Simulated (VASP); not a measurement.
# CdPb26S27 (a cell with a defect) in VASP: single point with PBE

Aim: the single point of CdPb26S27 (a cell with a defect) with PBE.

All numbers are computed with VASP 6.6.1; they aren't measurements. Logs are shortened: lines on timing, memory, paths and dates and some standing lists are left out, and cuts for length are marked.

**1. The cell of the first run**

The cell holds a defect, 54 atoms: a = 12.583 Å, b = 12.583 Å, c = 12.583 Å, α = 60.00°, β = 60.00°, γ = 60.00°.

**2. Single point, PBE**

Input file INCAR:

```
SYSTEM = CdPb26S27
PREC = Accurate
ENCUT = 520
EDIFF = 1E-7
ISMEAR = -1
SIGMA = 0.01
LREAL = Auto
LASPH = .True.
NELM = 100
ALGO = Normal
ISIF = 2
LWAVE = .False.
LCHARG = .False.
GGA = PE
NBANDS = 302
LUSENCCL = .False.
```

Input file KPOINTS:

```
Automatic mesh
0
Gamma
  2 2 2
  0 0 0
```

Input file POSCAR:

```
CdPb26S27
1.0
    0.0000000000      8.8972500000      8.8972500000
    8.8972500000      0.0000000000      8.8972500000
    8.8972500000      8.8972500000      0.0000000000
Cd Pb S
1 26 27
Direct
    0.0000000000      0.0000000000      0.0000000000
    0.0000000000      0.0000000000      0.3313827959
    0.0000000000      0.0000000000      0.6686172041
    0.0000000000      0.3313827959      0.0000000000
   -0.0000500171      0.3333500057      0.3333500057
    0.0000000000      0.3313827959      0.6686172041
    0.0000000000      0.6686172041      0.0000000000
    0.0000000000      0.6686172041      0.3313827959
    0.0000500171      0.6666499943      0.6666499943
    0.3313827959      0.0000000000      0.0000000000
    0.3333500057     -0.0000500171      0.3333500057
    0.3313827959      0.0000000000      0.6686172041
    0.3333500057      0.3333500057     -0.0000500171
    0.3333500057      0.3333500057      0.3333500057
    0.3320092238      0.3320092238      0.6679907762
    0.3313827959      0.6686172041      0.0000000000
    0.3320092238      0.6679907762      0.3320092238
    0.3320092238      0.6679907762      0.6679907762
    0.6686172041      0.0000000000      0.0000000000
    0.6686172041      0.0000000000      0.3313827959
    0.6666499943      0.0000500171      0.6666499943
    0.6686172041      0.3313827959      0.0000000000
    0.6679907762      0.3320092238      0.3320092238
    0.6679907762      0.3320092238      0.6679907762
    0.6666499943      0.6666499943      0.0000500171
    0.6679907762      0.6679907762      0.3320092238
    0.6666499943      0.6666499943      0.6666499943
    0.1665688479      0.1665688479      0.1665688479
    0.1665688479      0.1665688479      0.5002934563
    0.1582556221      0.1582556221      0.8417443779
    0.1665688479      0.5002934563      0.1665688479
    0.1674953883      0.5000000000      0.5000000000
    0.1674953883      0.5000000000      0.8325046117
    0.1582556221      0.8417443779      0.1582556221
    0.1674953883      0.8325046117      0.5000000000
    0.1582556221      0.8417443779      0.8417443779
    0.5002934563      0.1665688479      0.1665688479
    0.5000000000      0.1674953883      0.5000000000
    0.5000000000      0.1674953883      0.8325046117
    0.5000000000      0.5000000000      0.1674953883
    0.5000000000      0.5000000000      0.5000000000
    0.5000000000      0.5000000000      0.8325046117
    0.5000000000      0.8325046117      0.1674953883
    0.5000000000      0.8325046117      0.5000000000
    0.4997065437      0.8334311521      0.8334311521
    0.8417443779      0.1582556221      0.1582556221
    0.8325046117      0.1674953883      0.5000000000
    0.8417443779      0.1582556221      0.8417443779
    0.8325046117      0.5000000000      0.1674953883
    0.8325046117      0.5000000000      0.5000000000
    0.8334311521      0.4997065437      0.8334311521
    0.8417443779      0.8417443779      0.1582556221
    0.8334311521      0.8334311521      0.4997065437
    0.8334311521      0.8334311521      0.8334311521
```

Potentials or basis: VASP PAW PBE potentials, release 64 (Cd, Pb_d, S).

The run is started by

```sh
$ cat potpaw_PBE.64/Cd/POTCAR potpaw_PBE.64/Pb_d/POTCAR potpaw_PBE.64/S/POTCAR > POTCAR
$ mpirun -np 1 vasp_std > vasp.out
```

OUTCAR:

```text
SYSTEM = CdPb26S27
   PREC = Accurate
   ENCUT = 520
   EDIFF = 1E-7
   ISMEAR = -1
   LREAL = Auto
   LASPH = .True.
   NELM = 100
   ISIF = 2
   GGA = PE

 ion  position               nearest neighbor table
   1  0.000  0.000  0.000-  30 2.82  34 2.82  36 2.82  46 2.82  48 2.82  52 2.82
   2  0.000  0.000  0.331-  34 2.95  46 2.95  53 2.96  28 2.96  47 2.99  35 2.99
   3  0.000  0.000  0.669-  36 2.95  48 2.95  29 2.96  54 2.96  35 2.99  47 2.99
   4  0.000  0.331  0.000-  30 2.95  46 2.95  51 2.96  28 2.96  49 2.99  33 2.99
   5  1.000  0.333  0.333-  47 2.97  49 2.97  50 2.97  28 2.97  31 2.97  29 2.97
   6  0.000  0.331  0.669-  30 2.95  48 2.95  29 2.96  51 2.96  50 2.99  32 2.99
[... 46 lines left out ...]
  53  0.833  0.833  0.500-   8 2.96  20 2.96   2 2.96  27 2.97  21 2.97   9 2.97
  54  0.833  0.833  0.833-   7 2.96  19 2.96   3 2.96   9 2.97  21 2.97  25 2.97

  LATTYP: Found a face centered cubic cell.
 ALAT       =    17.7945000000

  Lattice vectors:

 A1 = (   0.0000000000,   8.8972500000,   8.8972500000)
 A2 = (   8.8972500000,   0.0000000000,   8.8972500000)
 A3 = (   8.8972500000,   8.8972500000,   0.0000000000)

Analysis of symmetry for initial positions (statically):
=====================================================================
 Subroutine PRICEL returns:
 Original cell was already a primitive cell.

 Routine SETGRP: Setting up the symmetry group for a
 face centered cubic supercell.

 Subroutine GETGRP returns: Found 48 space group operations
 (whereof 48 operations were pure point group operations)
 out of a pool of 48 trial point group operations.

The static configuration has the point symmetry O_h .

Analysis of symmetry for dynamics (positions and initial velocities):
=====================================================================
 Subroutine PRICEL returns:
 Original cell was already a primitive cell.

 Routine SETGRP: Setting up the symmetry group for a
 face centered cubic supercell.

 Subroutine GETGRP returns: Found 48 space group operations
 (whereof 48 operations were pure point group operations)
 out of a pool of 48 trial point group operations.

The dynamic configuration has the point symmetry O_h .

 Subroutine INISYM returns: Found 48 space group operations
 (whereof 48 operations are pure point group operations),
 and found     1 'primitive' translations

----------------------------------------------------------------------------------------

                                     Primitive cell

  volume of cell :    1408.6314

  direct lattice vectors                    reciprocal lattice vectors
     0.000000000  8.897250000  8.897250000    -0.056197140  0.056197140  0.056197140
     8.897250000  0.000000000  8.897250000     0.056197140 -0.056197140  0.056197140
     8.897250000  8.897250000  0.000000000     0.056197140  0.056197140 -0.056197140

  length of vectors
    12.582611618 12.582611618 12.582611618     0.097336301  0.097336301  0.097336301

  position of ions in fractional coordinates (direct lattice)
     0.000000000  0.000000000  0.000000000
     0.000000000  0.000000000  0.331382796
     0.000000000  0.000000000  0.668617204
     0.000000000  0.331382796  0.000000000
     0.999949983  0.333350006  0.333350006
     0.000000000  0.331382796  0.668617204
[... 46 lines left out ...]
     0.833431152  0.833431152  0.499706544
     0.833431152  0.833431152  0.833431152

  ion indices of the primitive-cell ions
   primitive index   ion index
                 1           1
                 2           2
                 3           3
                 4           4
                 5           5
                 6           6
[... 46 lines left out ...]
                53          53
                54          54

----------------------------------------------------------------------------------------

 KPOINTS: Automatic mesh

Automatic generation of k-mesh.
 Grid dimensions read from file:
 generate k-points for:    2    2    2

 Generating k-lattice:

  Cartesian coordinates                     Fractional coordinates (reciprocal lattice)
    -0.028098570  0.028098570  0.028098570     0.500000000  0.000000000  0.000000000
     0.028098570 -0.028098570  0.028098570     0.000000000  0.500000000  0.000000000
     0.028098570  0.028098570 -0.028098570     0.000000000  0.000000000  0.500000000

  Length of vectors
     0.048668150  0.048668150  0.048668150

  Shift w.r.t. Gamma in fractional coordinates (k-lattice)
     0.000000000  0.000000000  0.000000000

 Subroutine IBZKPT returns following result:
 ===========================================

 Found      3 irreducible k-points:

 Following reciprocal coordinates:
            Coordinates               Weight
  0.000000  0.000000  0.000000      1.000000
  0.500000  0.000000  0.000000      4.000000
  0.500000  0.500000  0.000000      3.000000
   k-points           NKPTS =      3   k-points in BZ     NKDIM =      3   number of bands    NBANDS=    302
   number of dos      NEDOS =    301   number of ions     NIONS =     54
   total plane-waves  NPLWV = 884736
   dimension x,y,z NGX =    96 NGY =   96 NGZ =   96
   dimension x,y,z NGXF=   192 NGYF=  192 NGZF=  192
   ions per type =               1  26  27
   NGX,Y,Z   is equivalent  to a cutoff of  12.68, 12.68, 12.68 a.u.
   NGXF,Y,Z  is equivalent  to a cutoff of  25.37, 25.37, 25.37 a.u.
 SYSTEM =  CdPb26S27
   PREC   = accura    normal or accurate (medium, high low for compatibility)
   ISTART =      0    job   : 0-new  1-cont  2-samecut
   ICHARG =      2    charge: 1-file 2-atom 10-const
   ISPIN  =      1    spin polarized calculation?
   LNONCOLLINEAR =      F non collinear calculations
   LSORBIT =      F    spin-orbit coupling
   LASPH  =      T    aspherical Exc in radial PAW
   ENCUT  =  520.0 eV  38.22 Ry    6.18 a.u.  23.40 23.40 23.40*2*pi/ulx,y,z
   NELM   =    100;   NELMIN=  2; NELMDL= -5     # of ELM steps
   EDIFF  = 0.1E-06   stopping-criterion for ELM
   LREAL  =      T    real-space projection
   EDIFFG = 0.1E-05   stopping-criterion for IOM
   NSW    =      0    number of steps for IOM
   IBRION =     -1    ionic relax: 0-MD 1-quasi-New 2-CG
   NFREE  =      0    steps in history (QN), initial steepest desc. (CG)
   ISIF   =      2    stress and relaxation
   ISYM   =      2    0-nonsym 1-usesym 2-fastsym
   POTIM  = 0.5000    time-step for ionic-motion
   TEBEG  =    0.0;   TEEND  =   0.0 temperature during run
   PSTRESS=    0.0 pullay stress
   NELECT =     538.0000    total number of electrons
   NUPDOWN=      -1.0000    fix difference up-down
   EMIN   =  10.00;   EMAX   =-10.00  energy-range for DOS
   EFERMI =   0.00;   METHOD = LEGACY
   ISMEAR =    -1;   SIGMA  =   0.01  broadening in eV -4-tet -1-fermi 0-gaus
   EFERMI_NEDOS =   21; number of points for ismear=-14 and -15
   IALGO  =     38    algorithm
   IMIX   =      4    mixing-type and parameters
     AMIX     =   0.40;   BMIX     =  1.00
     AMIX_MAG =   1.60;   BMIX_MAG =  1.00
  volume/ion in A,a.u.               =      26.09       176.04
  Fermi-wavevector in a.u.,A,eV,Ry     =   1.187781  2.244581 19.195430  1.410824
  Thomas-Fermi vector in A             =   2.323925
   LORBIT       =      0    0 simple, 1 ext, 2 COOP (PROOUT), +10 PAW based schemes
   GGA     = PE    functional components
   LHFCALC =     F    Hartree Fock is set to
   AEXX    =    0.0000 exact exchange contribution
   IVDW    =     0    specifies the selected vdW correction
   LEPSILON=     F    determine dielectric tensor
   LRPA    =     F    only Hartree local field effects (RPA)
 non-spin polarized calculation
  energy-cutoff  :      520.00
  volume of cell :     1408.63
 maximum number of plane-waves:     38013
 NGX is ok and might be reduce to    96

 number of electron     537.9999983 magnetization

 Free energy of the ion-electron system (eV)
  ---------------------------------------------------
  ext. energy  EPLUGINS =         0.00000000
  ---------------------------------------------------
  free energy    TOTEN  =      -233.53851882 eV

  energy without entropy =     -233.53851882  energy(sigma->0) =     -233.53851882

 E-fermi :   5.8374     XC(G=0):  -9.6670

 val. band max:        5.5847649039   @ k =   0.5000   0.0000   0.0000
 cond. band min:       6.0866062536   @ k =   0.5000   0.0000   0.0000
 fundamental gap:      0.5018413497
 Fermi energy:         5.8373616566

 k-point     1 :       0.0000    0.0000    0.0000
  band No.  band energies     occupation
      1     -11.2865      2.00000
      2     -11.2646      2.00000
      3     -11.2646      2.00000
      4     -11.2505      2.00000
      5     -11.2505      2.00000
      6     -11.2505      2.00000
[... 273 lines left out ...]
    280       8.1623      0.00000
    281       8.1859      0.00000

 k-point     2 :       0.5000    0.0000    0.0000
  band No.  band energies     occupation
      1     -11.2938      2.00000
      2     -11.2737      2.00000
      3     -11.2737      2.00000
      4     -11.2580      2.00000
      5     -11.2580      2.00000
      6     -11.2458      2.00000
[... 273 lines left out ...]
    280       7.5671      0.00000
    281       7.5720      0.00000

 k-point     3 :       0.5000    0.5000    0.0000
  band No.  band energies     occupation
      1     -11.3007      2.00000
      2     -11.2809      2.00000
      3     -11.2742      2.00000
      4     -11.2593      2.00000
      5     -11.2593      2.00000
      6     -11.2401      2.00000
[... 273 lines left out ...]
    280       7.5714      0.00000
    281       7.6064      0.00000
 [bands above 281 left out]

------------------------ aborting loop because EDIFF is reached ----------------------------------------

  FORCE on cell =-STRESS in cart. coord.  units (eV):
  Direction    XX          YY          ZZ          XY          YZ          ZX
  --------------------------------------------------------------------------------------
  -------------------------------------------------------------------------------------
  Total       14.3293055     14.3293055     14.3293055      0.0000000      0.0000000      0.0000000
  in kB       16.2981514     16.2981514     16.2981514      0.0000000      0.0000000      0.0000000
  external PRESSURE =      16.2981514 kB  Pullay stress =       0.0000000 kB

 VOLUME and BASIS-vectors are now :
 -----------------------------------------------------------------------------
  energy-cutoff  :      520.00
  volume of cell :     1408.63
      direct lattice vectors                 reciprocal lattice vectors
     0.000000000  8.897250000  8.897250000    -0.056197140  0.056197140  0.056197140
     8.897250000  0.000000000  8.897250000     0.056197140 -0.056197140  0.056197140
     8.897250000  8.897250000  0.000000000     0.056197140  0.056197140 -0.056197140

 POSITION                                       TOTAL-FORCE (eV/Angst)
 -----------------------------------------------------------------------------------
      0.00000      0.00000      0.00000         0.000000     -0.000000     -0.000000
      2.94840      2.94840      0.00000        -0.004238     -0.004238     -0.000000
      5.94885      5.94885      0.00000         0.004238      0.004238     -0.000000
      2.94840      0.00000      2.94840        -0.004238     -0.000000     -0.004238
      5.93180     11.86270     11.86270         0.003451     -0.003451     -0.003451
      8.89725      5.94885      2.94840         0.000000      0.004238     -0.004238
[... 46 lines left out ...]
     11.86126     11.86126     14.83049        -0.001736     -0.001736      0.001736
     14.83049     14.83049     14.83049         0.001736      0.001736      0.001736
 -----------------------------------------------------------------------------------
    total drift:                                0.000000      0.000000      0.000000

  FREE ENERGIE OF THE ION-ELECTRON SYSTEM (eV)
  ---------------------------------------------------
  free  energy   TOTEN  =      -233.5385188188 eV

  energy  without entropy=     -233.5385188188  energy(sigma->0) =     -233.53851882
```

Run time: 3.3 min. Hardware: 1 × NVIDIA H100 80GB with 1 thread of AMD EPYC 7R13 (Zen 3), shared host; peak memory 2.6 GiB.

Results:

* Free energy: -233.5385 eV
* Pressure: 1.6 GPa
* Largest force: 0.011 eV/Å
* Band gap on the k mesh: 0.50 eV

Forces on the atoms (eV/Å):
```
Cd   0.000  0.000  0.000
Pb  -0.004 -0.004  0.000
Pb   0.004  0.004  0.000
Pb  -0.004  0.000 -0.004
Pb   0.003 -0.003 -0.003
Pb   0.000  0.004 -0.004
Pb   0.004  0.000  0.004
Pb   0.000 -0.004  0.004
Pb  -0.003  0.003  0.003
Pb   0.000 -0.004 -0.004
Pb  -0.003  0.003 -0.003
Pb   0.004  0.000 -0.004
Pb  -0.003 -0.003  0.003
Pb   0.003  0.003  0.003
Pb   0.000  0.000  0.011
Pb   0.004 -0.004  0.000
Pb   0.000  0.011  0.000
Pb  -0.011  0.000  0.000
Pb   0.000  0.004  0.004
Pb  -0.004  0.000  0.004
Pb   0.003 -0.003  0.003
Pb  -0.004  0.004  0.000
Pb   0.011  0.000  0.000
Pb   0.000 -0.011  0.000
Pb   0.003  0.003 -0.003
Pb   0.000  0.000 -0.011
Pb  -0.003 -0.003 -0.003
S   -0.002 -0.002 -0.002
S    0.002  0.002 -0.002
S    0.000  0.000  0.010
S    0.002 -0.002  0.002
S    0.000  0.004  0.004
S   -0.004  0.000  0.004
S    0.000  0.010  0.000
S   -0.004  0.004  0.000
S   -0.010  0.000  0.000
S   -0.002  0.002  0.002
S    0.004  0.000  0.004
S    0.000 -0.004  0.004
S    0.004  0.004  0.000
S    0.000  0.000  0.000
S   -0.004 -0.004  0.000
S    0.000  0.004 -0.004
S   -0.004  0.000 -0.004
S    0.002 -0.002 -0.002
S    0.010  0.000  0.000
S    0.004 -0.004  0.000
S    0.000 -0.010  0.000
S    0.004  0.000 -0.004
S    0.000 -0.004 -0.004
S   -0.002  0.002 -0.002
S    0.000  0.000 -0.010
S   -0.002 -0.002  0.002
S    0.002  0.002  0.002
```

Caveat: spin-orbit coupling is left out, which moves the levels of the heavy elements.
